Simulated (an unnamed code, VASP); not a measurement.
Two plane-wave programs on Ga2Sb2CO

```
Sb Ga O C
1.0
     4.33438    0.00000    0.00000
    -2.16719    3.75368    0.00000
     0.00000    0.00000   23.31974
Sb Ga O C
2 2 1 1
Cartesian
  0.0000 0.0000 4.0000
  0.0000 2.5025 7.6992
  0.0000 2.5025 4.8848
  2.1672 1.2512 8.4697
  2.1672 2.9195 11.5697
  2.1672 2.9195 12.7197
```

Alike in both runs: task single point; functional PBE; dispersion D3(BJ); k mesh 6 × 6 × 1; occupations gaussian, width 0.1 eV; no spin polarisation.

|  | VASP | unnamed code |
| --- | --- | --- |
| version | VASP 6.6.1 | unnamed code |
| potentials or method | VASP PAW PBE potentials, release 64 (Sb, Ga_d, O, C) | scalar-relativistic, plane waves, PAW |
| plane-wave cutoff (eV) | 520 | 420 |
| valence electrons in the cell | 46 | 66 |

The unnamed code gave:

| Item | Value |
| --- | --- |
| gap on the k mesh at the Fermi level (eV) | 0.03 |
| least direct gap on the mesh (eV) | 0.15 |
| rms of the force components (eV/Å) | 0.494 |

Which values does VASP return?

gap on the k mesh at the Fermi level (eV): 0.03; least direct gap on the mesh (eV): 0.14; rms of the force components (eV/Å): 0.225.

One of these differences is far larger than is usual between the two programs; its cause wasn't traced. VASP's potentials hold 46 valence electrons a cell and the unnamed code's 66, so a difference there can come from the potentials and not from the codes.

Neither program's run includes spin-orbit coupling. Noted on VASP's run: the standard files for N, O and F lose accuracy on very short bonds.

Run times:

- unnamed code: 23 s of wall time on 1 thread of an Arm Neoverse V2, started by `dft run input.yaml --threads 1 --pin off --max-ram 3072MiB --backend cpu --events-out ev --progress --plain --runs-dir out`.

Each run was timed once on a shared host, so it is rough. A time includes anything else that the run computed. The unnamed code was a development build.
